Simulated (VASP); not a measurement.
A run of VASP 6.6.1 is set up as follows.

File POSCAR:

```
MgO
1.0
    3.4841042127      0.0000000000      0.0000000000
   -1.7420521064      3.0173227576      0.0000000000
    0.0000000000      0.0000000000      4.1856875957
Mg O
2 2
Direct
    0.6666666667      0.3333333333      0.7500000000
    0.3333333333      0.6666666667      0.2500000000
    0.6293819580      0.2587639160      0.2500000000
    0.2960486247      0.5920972493      0.7500000000
```

INCAR.step1

```
SYSTEM = MgO
PREC = Accurate
ENCUT = 920
ISMEAR = 0
SIGMA = 0.05
LREAL = .FALSE.
LASPH = .TRUE.
NELM = 120
NBANDS = 24
GGA = PE
ALGO = Normal
EDIFF = 1E-5
LWAVE = .TRUE.
LCHARG = .FALSE.
GGA_COMPAT = .FALSE.
```

Contents of INCAR.step2:

```
SYSTEM = MgO
PREC = Accurate
ENCUT = 920
EDIFF = 1E-6
ISMEAR = 0
SIGMA = 0.05
LREAL = .FALSE.
LASPH = .TRUE.
NELM = 120
ALGO = Normal
ISIF = 2
LWAVE = .FALSE.
LCHARG = .FALSE.
METAGGA = R2SCAN
LMIXTAU = .TRUE.
NBANDS = 24
ISTART = 1
GGA_COMPAT = .FALSE.
```

The input KPOINTS:

```
regular mesh
0
G
  6 6 6
  0 0 0
```

Potentials or basis: VASP PAW PBE potentials, release 64 (Mg_sv, O).

Launch:

```sh
$ cat potpaw_PBE.64/Mg_sv/POTCAR potpaw_PBE.64/O/POTCAR > POTCAR
$ cp INCAR.step1 INCAR
$ mpirun -np 1 vasp_std > vasp.out
$ cp INCAR.step2 INCAR
$ mpirun -np 1 vasp_std > vasp.out
```

(1) What does it give for the largest force?

(2) Estimate the pressure.

Answers

(1) 3.293 eV/Å.

(2) 5.3 GPa.

Caveat: the cell differs from its parent crystal (all O atoms moved +0.225 Å, as atom 3 towards its neighbour atom 2 (Mg) at 2.012 Å); the stress differs along the axes, from -0 to 11 GPa; the PAW data sets were made with another functional, which shifts forces and pressure a little.

Timing: the r2SCAN single point behind this (4 atoms in its input) took 5.6 min of wall time on one MPI rank of Intel Xeon Platinum 8488C (Sapphire Rapids). The host was shared, so the time is rough.
